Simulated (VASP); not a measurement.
# CsGa (Pm-3m) in VASP: relaxation of cell and atoms with PBE

Aim: the relaxation of cell and atoms of CsGa with PBE.

Program: VASP 6.6.1. These are calculated values, not measurements. Logs are shortened: lines on timing, memory, paths and dates and some standing lists are left out, and cuts for length are marked.

### Step 1. The cell of the first run

It takes space group Pm-3m (No. 221, cubic). Conventional cell: a = 3.844 Å, b = 3.844 Å, c = 3.844 Å, α = 90.00°, β = 90.00°, γ = 90.00°. Within 4.4 Å of Cs (site symmetry m-3m) lie 8 Ga at 3.33 Å and 6 Cs at 3.84 Å. Ga (site symmetry m-3m) has 8 Cs at 3.33 Å and 6 Ga at 3.84 Å within 4.4 Å.

### Step 2. Relaxation of cell and atoms, PBE, target pressure 5 GPa, at which the enthalpy is minimised

INCAR reads:

```
PREC     = Accurate       # precision mode
ENCUT    = 500            # plane-wave cutoff, eV
EDIFF    = 1E-7           # SCF threshold, eV
ISMEAR   = -1             # smearing method
SIGMA    = 0.1            # smearing width, eV
LREAL    = False          # projectors in reciprocal space
LASPH    = True           # aspherical terms in the spheres
NELM     = 120            # most SCF steps
ALGO     = Normal         # electronic algorithm
ISIF     = 3              # what is computed and relaxed
LWAVE    = False          # write WAVECAR
LCHARG   = False          # write CHGCAR
GGA      = PE             # functional
IBRION   = 2              # ionic algorithm
NSW      = 60             # ionic steps
EDIFFG   = -0.03          # ionic threshold
PSTRESS  = 50.0         
GGA_COMPAT= False        
NELMIN   = 4
```

KPOINTS reads:

```
Automatic mesh
0
Gamma
  9 9 9
```

POSCAR reads:

```
CsGa
1.0
    3.8439500000      0.0000000000      0.0000000000
    0.0000000000      3.8439500000      0.0000000000
    0.0000000000      0.0000000000      3.8439500000
Cs Ga
1 1
Direct
    0.5000000000      0.5000000000      0.5000000000
    0.0000000000      0.0000000000      0.0000000000
```

Potentials or basis: VASP PAW PBE potentials, release 64 (Cs_sv, Ga_d).

Launch:

```bash
cat potpaw_PBE.64/Cs_sv/POTCAR potpaw_PBE.64/Ga_d/POTCAR > POTCAR
mpirun -np 1 vasp_std > vasp.out
```

OUTCAR:

```text
PREC = Accurate
   ENCUT = 500
   EDIFF = 1E-7
   ISMEAR = -1
   LREAL = False
   LASPH = True
   NELM = 120
   ISIF = 3
   GGA = PE
   IBRION = 2
   NSW = 60
   EDIFFG = -0.03
   PSTRESS = 50.0
   NELMIN = 4

 ion  position               nearest neighbor table
   1  0.500  0.500  0.500-
   2  0.000  0.000  0.000-

  LATTYP: Found a simple cubic cell.
 ALAT       =     3.8439500000

  Lattice vectors:

 A1 = (   3.8439500000,   0.0000000000,   0.0000000000)
 A2 = (   0.0000000000,   3.8439500000,   0.0000000000)
 A3 = (   0.0000000000,   0.0000000000,   3.8439500000)

Analysis of symmetry for initial positions (statically):
=====================================================================
 Subroutine PRICEL returns:
 Original cell was already a primitive cell.

 Routine SETGRP: Setting up the symmetry group for a
 simple cubic supercell.

 Subroutine GETGRP returns: Found 48 space group operations
 (whereof 48 operations were pure point group operations)
 out of a pool of 48 trial point group operations.

The static configuration has the point symmetry O_h .

Analysis of symmetry for dynamics (positions and initial velocities):
=====================================================================
 Subroutine PRICEL returns:
 Original cell was already a primitive cell.

 Routine SETGRP: Setting up the symmetry group for a
 simple cubic supercell.

 Subroutine GETGRP returns: Found 48 space group operations
 (whereof 48 operations were pure point group operations)
 out of a pool of 48 trial point group operations.

The dynamic configuration has the point symmetry O_h .

 Subroutine INISYM returns: Found 48 space group operations
 (whereof 48 operations are pure point group operations),
 and found     1 'primitive' translations

----------------------------------------------------------------------------------------

                                     Primitive cell

  volume of cell :      56.7980

  direct lattice vectors                    reciprocal lattice vectors
     3.843950000  0.000000000  0.000000000     0.260149065  0.000000000  0.000000000
     0.000000000  3.843950000  0.000000000     0.000000000  0.260149065  0.000000000
     0.000000000  0.000000000  3.843950000     0.000000000  0.000000000  0.260149065

  length of vectors
     3.843950000  3.843950000  3.843950000     0.260149065  0.260149065  0.260149065

  position of ions in fractional coordinates (direct lattice)
     0.500000000  0.500000000  0.500000000
     0.000000000  0.000000000  0.000000000

  ion indices of the primitive-cell ions
   primitive index   ion index
                 1           1
                 2           2

----------------------------------------------------------------------------------------

 KPOINTS: Automatic mesh

Automatic generation of k-mesh.
 Grid dimensions read from file:
 generate k-points for:    9    9    9

 Generating k-lattice:

  Cartesian coordinates                     Fractional coordinates (reciprocal lattice)
     0.028905452  0.000000000  0.000000000     0.111111111  0.000000000  0.000000000
     0.000000000  0.028905452  0.000000000     0.000000000  0.111111111  0.000000000
     0.000000000  0.000000000  0.028905452     0.000000000  0.000000000  0.111111111

  Length of vectors
     0.028905452  0.028905452  0.028905452

  Shift w.r.t. Gamma in fractional coordinates (k-lattice)
     0.000000000  0.000000000  0.000000000

 Subroutine IBZKPT returns following result:
 ===========================================

 Found     35 irreducible k-points:

 Following reciprocal coordinates:
            Coordinates               Weight
  0.000000  0.000000  0.000000      1.000000
  0.111111  0.000000  0.000000      6.000000
  0.222222  0.000000  0.000000      6.000000
  0.333333  0.000000  0.000000      6.000000
  0.444444  0.000000  0.000000      6.000000
  0.111111  0.111111  0.000000     12.000000
[... 16 lines left out ...]
  0.333333  0.333333  0.111111     24.000000
  0.444444  0.333333  0.111111     48.000000
 [... further k-points ...]
   k-points           NKPTS =     35   k-points in BZ     NKDIM =     35   number of bands    NBANDS=     15
   number of dos      NEDOS =    301   number of ions     NIONS =      2
   total plane-waves  NPLWV =  21952
   dimension x,y,z NGX =    28 NGY =   28 NGZ =   28
   dimension x,y,z NGXF=    56 NGYF=   56 NGZF=   56
   ions per type =               1   1
   NGX,Y,Z   is equivalent  to a cutoff of  12.11, 12.11, 12.11 a.u.
   NGXF,Y,Z  is equivalent  to a cutoff of  24.22, 24.22, 24.22 a.u.
 SYSTEM =  unknown system
   PREC   = accura    normal or accurate (medium, high low for compatibility)
   ISTART =      0    job   : 0-new  1-cont  2-samecut
   ICHARG =      2    charge: 1-file 2-atom 10-const
   ISPIN  =      1    spin polarized calculation?
   LNONCOLLINEAR =      F non collinear calculations
   LSORBIT =      F    spin-orbit coupling
   LASPH  =      T    aspherical Exc in radial PAW
   ENCUT  =  500.0 eV  36.75 Ry    6.06 a.u.   7.01  7.01  7.01*2*pi/ulx,y,z
   NELM   =    120;   NELMIN=  4; NELMDL= -5     # of ELM steps
   EDIFF  = 0.1E-06   stopping-criterion for ELM
   LREAL  =      F    real-space projection
   EDIFFG = -.3E-01   stopping-criterion for IOM
   NSW    =     60    number of steps for IOM
   IBRION =      2    ionic relax: 0-MD 1-quasi-New 2-CG
   NFREE  =      1    steps in history (QN), initial steepest desc. (CG)
   ISIF   =      3    stress and relaxation
   ISYM   =      2    0-nonsym 1-usesym 2-fastsym
   POTIM  = 0.5000    time-step for ionic-motion
   TEBEG  =    0.0;   TEEND  =   0.0 temperature during run
   PSTRESS=   50.0 pullay stress
   NELECT =      22.0000    total number of electrons
   NUPDOWN=      -1.0000    fix difference up-down
   EMIN   =  10.00;   EMAX   =-10.00  energy-range for DOS
   EFERMI =   0.00;   METHOD = LEGACY
   ISMEAR =    -1;   SIGMA  =   0.10  broadening in eV -4-tet -1-fermi 0-gaus
   EFERMI_NEDOS =   21; number of points for ismear=-14 and -15
   IALGO  =     38    algorithm
   IMIX   =      4    mixing-type and parameters
     AMIX     =   0.40;   BMIX     =  1.00
     AMIX_MAG =   1.60;   BMIX_MAG =  1.00
  volume/ion in A,a.u.               =      28.40       191.65
  Fermi-wavevector in a.u.,A,eV,Ry     =   1.193360  2.255123 19.376154  1.424107
  Thomas-Fermi vector in A             =   2.329376
   LORBIT       =      0    0 simple, 1 ext, 2 COOP (PROOUT), +10 PAW based schemes
   GGA     = PE    functional components
   LHFCALC =     F    Hartree Fock is set to
   AEXX    =    0.0000 exact exchange contribution
   IVDW    =     0    specifies the selected vdW correction
   LEPSILON=     F    determine dielectric tensor
   LRPA    =     F    only Hartree local field effects (RPA)
 conjugate gradient relaxation of ions
 non-spin polarized calculation
  energy-cutoff  :      500.00
  volume of cell :       56.80
 maximum number of plane-waves:      1463
   NGX = 15   NGY = 15   NGZ = 15

--------------------------------------- Ionic step        1  -------------------------------------------

 number of electron      22.0000011 magnetization

 Free energy of the ion-electron system (eV)
  ---------------------------------------------------
  ext. energy  EPLUGINS =         0.00000000
  ---------------------------------------------------
  free energy    TOTEN  =        -2.46655480 eV

  energy without entropy =       -2.41922697  energy(sigma->0) =       -2.44289089

 E-fermi :   4.3902     XC(G=0):  -9.8416

 val. band max:        4.3729346773   @ k =   0.3333   0.3333   0.2222
 cond. band min:       4.4059807388   @ k =   0.2222   0.2222   0.0000
 fundamental gap:      0.0330460616
 Fermi energy:         4.3901871297

 k-point     1 :       0.0000    0.0000    0.0000
  band No.  band energies     occupation
      1     -18.1622      2.00000
      2     -10.6589      2.00000
      3     -10.6589      2.00000
      4     -10.6382      2.00000
      5     -10.6382      2.00000
      6     -10.6382      2.00000
      7      -4.4522      2.00000
      8      -4.4522      2.00000
      9      -4.4522      2.00000
     10      -2.3435      2.00000
     11       5.7775      0.00000
     12       5.7775      0.00000
     13       7.9259      0.00000
     14       7.9259      0.00000
     15       7.9259      0.00000
[... 481 lines left out ...]
  FREE ENERGIE OF THE ION-ELECTRON SYSTEM (eV)
  ---------------------------------------------------
  free  energy   TOTEN  =        -2.8136001001 eV

  energy  without entropy=       -2.7609255438  energy(sigma->0) =       -2.78726282

  enthalpy is  TOTEN    =        -0.8069014509 eV   P V=        2.0066986491

--------------------------------------- Ionic step        3  -------------------------------------------

 number of electron      22.0000039 magnetization

 Free energy of the ion-electron system (eV)
  ---------------------------------------------------
  ext. energy  EPLUGINS =         0.00000000
  ---------------------------------------------------
  free energy    TOTEN  =        -2.83998148 eV

  energy without entropy =       -2.78672908  energy(sigma->0) =       -2.81335528

 E-fermi :   3.4774     XC(G=0):  -9.2104

 val. band max:        3.4735902649   @ k =   0.3333   0.2222   0.2222
 cond. band min:       3.5129257290   @ k =   0.3333   0.3333   0.2222
 fundamental gap:      0.0393354642
 Fermi energy:         3.4773609795

 k-point     1 :       0.0000    0.0000    0.0000
  band No.  band energies     occupation
      1     -18.9262      2.00000
      2     -11.5574      2.00000
      3     -11.5574      2.00000
      4     -11.5464      2.00000
      5     -11.5464      2.00000
      6     -11.5464      2.00000
      7      -5.3932      2.00000
      8      -5.3932      2.00000
      9      -5.3932      2.00000
     10      -3.0632      2.00000
     11       5.1200      0.00000
     12       5.1200      0.00000
     13       6.5183      0.00000
     14       6.5183      0.00000
     15       6.5183      0.00000
[... 436 lines left out ...]
 POSITION                                       TOTAL-FORCE (eV/Angst)
 -----------------------------------------------------------------------------------
      2.01166      2.01166      2.01166         0.000000      0.000000      0.000000
      0.00000      0.00000      0.00000        -0.000000      0.000000      0.000000
 -----------------------------------------------------------------------------------
    total drift:                               -0.000000      0.000000      0.000000

  FREE ENERGIE OF THE ION-ELECTRON SYSTEM (eV)
  ---------------------------------------------------
  free  energy   TOTEN  =        -2.8399814841 eV

  energy  without entropy=       -2.7867290761  energy(sigma->0) =       -2.81335528

  enthalpy is  TOTEN    =        -0.8075704425 eV   P V=        2.0324110416

 reached required accuracy - stopping structural energy minimisation
```

Wall time 61 s (1 thread of Intel Xeon 8481C, shared host); peak memory 0.17 GiB.

Results:

| Quantity | Value |
| --- | --- |
| Free energy | -2.8400 eV |
| Relaxed volume | 32.56 Å³/atom |
| Relaxed cell | a = 4.023 Å, b = 4.023 Å, c = 4.023 Å, α = 90.00°, β = 90.00°, γ = 90.00° |
| Space group after relaxing (to 0.1 Å) | Pm-3m (No. 221) |
| Energy change on relaxing (the run minimises the enthalpy) | -186.7 meV/atom |
| Ionic steps | 3 |
| Pressure after relaxing | 4.9 GPa |
| Band gap on the k mesh | zero (bands 11 and 12 overlap by 2.96 eV) |

Step by step:
| step | energy change (eV) | largest force (eV/Å) | pressure (GPa) | volume (Å³) |
| --- | --- | --- | --- | --- |
| 1 | 0.0000 | 0.0000 | 9.94 | 56.80 |
| 2 | -0.3470 | 0.0000 | 5.33 | 64.30 |
| 3 | -0.3734 | 0.0000 | 4.95 | 65.13 |

Final structure:
```
Cs Ga
1.0
     4.02332    0.00000    0.00000
     0.00000    4.02332    0.00000
     0.00000    0.00000    4.02332
Cs Ga
1 1
Direct
  0.50000 0.50000 0.50000
  0.00000 0.00000 0.00000
```

Levels at points of the mesh, in eV from the Fermi level:
```tsv
k point	band 8	band 9	band 10	band 11	band 12	band 13	band 14	band 15
(0.00, 0.00, 0.00)	-8.87	-8.87	-6.54	1.64	1.64	3.04	3.04	3.04
```

Caveat: the cell is relaxed towards a set pressure, so the run minimises the enthalpy, not the energy; spin-orbit coupling is left out, which moves the levels of the heavy elements.

The gap in the log of VASP goes by the Fermi energy; the results here count the filled bands.